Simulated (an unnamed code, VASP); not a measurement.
**One calculation of MgSe, two programs**

```
Mg Se
1.0
     0.00000    2.73628    2.73628
     2.73628    0.00000    2.73628
     2.73628    2.73628    0.00000
Mg Se
1 1
Direct
  0.00000 0.00000 0.00000
  0.50000 0.50000 0.50000
```

Alike in both runs: task single point; functional r2SCAN; k mesh 8 × 8 × 8; no spin polarisation.

```csv
,VASP,unnamed code
version,VASP 6.6.1,unnamed code
potentials or method,"VASP PAW PBE potentials, release 64 (Mg, Se)","plane waves, PAW"
plane-wave cutoff (eV),660,500
occupations,"gaussian, width 0.01 eV",fixed
valence electrons in the cell,8,26
```

The unnamed code gave:

| Property | Result |
| --- | --- |
| gap on the k mesh at the Fermi level (eV) | 2.48 |
| pressure (GPa) | 0.0 |

What did VASP give for the same quantities?

gap on the k mesh at the Fermi level (eV): 2.44; pressure (GPa): -0.3.

VASP's potentials were made for PBE, not for r2SCAN. VASP's potentials hold 8 valence electrons a cell and the unnamed code's 26, so a difference there can come from the potentials and not from the codes.

Run times:

- unnamed code: 1.1 s of wall time on 4 threads of an Arm Neoverse V2, started by `dft run input.yaml --threads 4 --pin off --max-ram 4608MiB --backend cpu --events-out ev --progress --plain --runs-dir out`.

Each time is that of a single run on a host shared with other jobs, which can slow it. A run may also have computed things that aren't shown. The unnamed code was a development build.
